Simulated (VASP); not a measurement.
BiO, 2 atoms in the cell. Symmetry: R3m, No. 160, trigonal system. Conventional cell: a = 3.990 Å, b = 3.990 Å, c = 9.226 Å, α = 90.00°, β = 90.00°, γ = 120.00°. Within 3.2 Å of Bi (site symmetry 3m) lie 4 O at 2.40 to 2.42 Å. Within 3.2 Å of O (site symmetry 3m) lie 4 Bi at 2.40 to 2.42 Å. 

```yaml
Program: VASP 6.6.1
Task: single point
Functional: PBE
Potentials_or_basis: VASP PAW PBE potentials, release 64 (Bi_d, O)
Cutoff: 600 eV
k_mesh: 8 × 8 × 8
Occupations: fermi-dirac, width 0.05 eV
Spin: no spin polarisation
Dipole_correction: no
Further_INCAR_settings: ALGO = Normal; EDIFF = 1e-06; NBANDS = 18
```

Potentials or basis: VASP PAW PBE potentials, release 64 (Bi_d, O).

Launch:

```console
$ cat potpaw_PBE.64/Bi_d/POTCAR potpaw_PBE.64/O/POTCAR > POTCAR
$ mpirun -np 1 vasp_std > vasp.out
```

Hardware: 1 thread of Intel Xeon 8259CL (shared host).

How long does it take, and how much memory?

It took 69 s on 1 thread of Intel Xeon 8259CL, on a shared host, peak memory 0.21 GiB. Counts: scf iterations 14, k points 65.
